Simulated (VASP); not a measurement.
Write the native input for VASP 6.6.1 that does the following.

* Task: single point
* Functional: PBE
* Dispersion: D3(BJ)
* Potentials or basis: VASP PAW PBE potentials, release 64 (Pb_d, S)
* Cutoff: 500 eV
* k mesh: 10 × 10 × 10
* Occupations: gaussian, width 0.02 eV
* Spin: no spin polarisation
* Dipole correction: no
* Further INCAR settings: ALGO = Normal; EDIFF = 1e-06; NBANDS = 17

The structure of PbS lies in POSCAR:

```
PbS
1.0
    0.0000000000      2.9379472330      2.9379472330
    2.9379472330      0.0000000000      2.9379472330
    2.9379472330      2.9379472330      0.0000000000
Pb S
1 1
Direct
    0.0000000000      0.0000000000      0.0000000000
    0.5000000000      0.5000000000      0.5000000000
```

These files were run (other wordings do the same):

INCAR

```
PREC = Accurate ; ENCUT = 500
EDIFF = 1E-6 ; ISMEAR = 0
SIGMA = 0.02 ; LREAL = F
LASPH = T ; NELM = 120
ALGO = Normal ; ISIF = 2
LWAVE = F ; LCHARG = F
GGA = PE ; IVDW = 12
NBANDS = 17 ; GGA_COMPAT = F
```

KPOINTS

```
regular mesh
0
Gamma
  10 10 10
```

Potentials or basis: VASP PAW PBE potentials, release 64 (Pb_d, S).

Launch:

```console
$ cat potpaw_PBE.64/Pb_d/POTCAR potpaw_PBE.64/S/POTCAR > POTCAR
$ mpirun -np 1 vasp_std > vasp.out
```

It gave:

| Property | Result |
| --- | --- |
| Pressure | 1.7 GPa |
| Band gap on the k mesh | 0.25 eV |
| Dispersion energy per atom | -0.357 eV |

Caveat: spin-orbit coupling is left out, which moves the levels of the heavy elements.

It took 36 s on 1 thread of Intel(R) Xeon(R) Processor (Emerald Rapids), on a shared host, peak memory 0.2 GiB.
